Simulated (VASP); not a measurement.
A run of VASP 6.6.1 is set up as follows.

File INCAR:

```
SYSTEM = Ta18N17
ALGO = Normal
EDIFF = 1E-6
ENCUT = 520
GGA = PS
ISIF = 2
ISMEAR = 1
LASPH = .TRUE.
LCHARG = .FALSE.
LREAL = Auto
LWAVE = .FALSE.
NBANDS = 164
NELM = 100
PREC = Accurate
SIGMA = 0.1
```

The input KPOINTS:

```
k-points
0
G
  2 2 2
  0 0 0
```

Contents of POSCAR:

```
Ta18N17
1.0
    7.7675072900      4.4845723700      0.0000000000
   -7.7675072400      4.4845724600      0.0000000000
    0.0000000000      0.0000000000      5.7917586500
Ta N
18 17
Direct
   -0.0011057300      0.0009370600     -0.0004080600
    0.3352141400      0.6645371900     -0.0004751700
    0.6649024700      0.3348861400     -0.0005234300
    0.0008953400      0.6672014300      0.2498117400
    0.3351571700      0.3364732300      0.2474968100
    0.6645375700     -0.0022599400      0.2497631100
    0.0021005800      0.3352860000      0.2497787500
    0.3325908400     -0.0011131100      0.2498244300
    0.6632761200      0.6645553100      0.2476017400
   -0.0015405700      0.0013507200      0.4995603000
    0.3405609100      0.6592335600      0.4994733100
    0.6643867400      0.3353742200      0.4995202100
    0.0009167500      0.6672433000      0.7492634500
    0.3351988000      0.3365385900      0.7514372700
    0.6645522200     -0.0022496600      0.7492919300
    0.0020907200      0.3352809800      0.7492904700
    0.3325987200     -0.0010986600      0.7492606400
    0.6633337800      0.6646176900      0.7515095700
    0.1299097800      0.8699052800     -0.0004288100
    0.4661415900      0.5337351600     -0.0004887300
    0.7965516200      0.2032925400     -0.0004583100
    0.0727317900      0.5364784300     -0.0004535400
    0.4021758300      0.1997461400     -0.0004930400
    0.7377271000      0.8677817500     -0.0004130400
    0.1320399200      0.2621021500     -0.0004778600
    0.4633289300      0.9270298300     -0.0004343100
    0.8000551300      0.5975826400     -0.0004149500
    0.1301467600      0.8697048400      0.4995615500
    0.7976614600      0.2021900100      0.4995868100
    0.0781646100      0.5413069600      0.4995399100
    0.4014472900      0.2016274900      0.4995336300
    0.7345950800      0.8657313300      0.4995520800
    0.1341201300      0.2652247000      0.4995356600
    0.4585058200      0.9216151700      0.4995292900
    0.7981632300      0.5982495400      0.4995548700
```

Potentials or basis: VASP PAW PBE potentials, release 64 (Ta_pv, N).

The run is started by

```bash
$ cat potpaw_PBE.64/Ta_pv/POTCAR potpaw_PBE.64/N/POTCAR > POTCAR
$ mpirun -np 1 vasp_std > vasp.out
```

Task: What does it give for the pressure?

Result: -0.8 GPa.

Task: Predict the band gap on the k mesh.

Result: Zero (an odd number of electrons rules out a gap without spin polarisation).

Task: Estimate the largest force.

Result: 0.878 eV/Å.

Forces in eV/Å, atoms in the order of the input:
```
Ta   0.067 -0.002 -0.004
Ta   0.225  0.006  0.000
Ta   0.310 -0.002  0.006
Ta  -0.066  0.016  0.122
Ta   0.170 -0.696  0.498
Ta  -0.060  0.302 -0.109
Ta  -0.065 -0.304 -0.113
Ta  -0.068 -0.012  0.116
Ta   0.163  0.708  0.493
Ta  -0.186  0.001  0.001
Ta   0.177 -0.001  0.005
Ta   0.156 -0.002  0.002
Ta  -0.064  0.011 -0.115
Ta   0.171 -0.701 -0.488
Ta  -0.061  0.297  0.118
Ta  -0.065 -0.301  0.115
Ta  -0.067 -0.015 -0.116
Ta   0.163  0.703 -0.492
N    0.257  0.000 -0.002
N    0.077 -0.007  0.000
N    0.021 -0.002 -0.001
N   -0.069  0.010 -0.002
N   -0.133  0.171 -0.001
N   -0.185 -0.036 -0.003
N   -0.187  0.034 -0.002
N   -0.074 -0.008 -0.004
N   -0.138 -0.169 -0.005
N   -0.097 -0.005 -0.002
N   -0.169 -0.003 -0.006
N    0.174 -0.286  0.000
N   -0.210  0.281 -0.002
N   -0.053 -0.241 -0.002
N   -0.061  0.237 -0.002
N    0.170  0.290  0.000
N   -0.221 -0.273 -0.002
```

Caveat: the k points lie up to 0.54 Å⁻¹ apart, too coarse for converged energies and pressures of a metal; the PAW data sets were made with another functional, which shifts forces and pressure a little; spin-orbit coupling is left out, which moves the levels of the heavy elements; an odd number of electrons without spin polarisation forces a metal; a magnetic or distorted state may lie lower.

Time and hardware: the PBEsol single point behind this (35 atoms in its input) needed 27 min (wall time) on one MPI rank of Intel Xeon Platinum 8488C (Sapphire Rapids). The host was shared, so the time is rough.
